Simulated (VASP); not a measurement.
CdS:

```
Cd S
1.0
     0.00000    2.91650    2.91650
     2.91650    0.00000    2.91650
     2.91650    2.91650    0.00000
Cd S
1 1
Cartesian
  0.0000 0.0000 0.0000
  4.3748 4.3748 4.3748
```

| Property | Result |
| --- | --- |
| Program | VASP 6.6.1 |
| Task | relaxation of cell and atoms |
| Functional | r2SCAN |
| Potentials or basis | VASP PAW PBE potentials, release 64 (Cd, S) |
| Cutoff | 600 eV |
| k mesh | 14 × 14 × 14 |
| Occupations | fermi-dirac, width 0.08 eV |
| Spin | no spin polarisation |

At the start: pressure 1.8 GPa; volume 24.81 Å³/atom.

Question: How do energy, volume and symmetry change on relaxing?

Answer: Over 3 steps the energy falls by 3.7 meV/atom and the volume is 25.49 Å³/atom (+2.8 %); space group F-43m (No. 216, to 0.1 Å) before and after.

The path:
| step | energy change (eV) | largest force (eV/Å) | pressure (GPa) | volume (Å³) |
| --- | --- | --- | --- | --- |
| 1 | 0.0000 | 0.0000 | 1.76 | 49.62 |
| 2 | -0.0060 | 0.0000 | -0.70 | 51.60 |
| 3 | -0.0073 | 0.0000 | 0.00 | 50.99 |

Final structure:
```xyz
2
Lattice="0.0000 2.9431 2.9431 2.9431 0.0000 2.9431 2.9431 2.9431 0.0000" Properties=species:S:1:pos:R:3 pbc="T T T"
Cd    0.0000    0.0000    0.0000
S     4.4147    4.4147    4.4147
```

Caveat: the PAW data sets were made with another functional, which shifts forces and pressure a little.

The r2SCAN cell relaxation behind this (2 atoms in its input) took 5.4 min of wall time on one MPI rank of Intel Xeon 6975P-C (Granite Rapids). Command: `mpirun -np 1 vasp_std > vasp.out`. The host was shared with other jobs, which can slow a run.
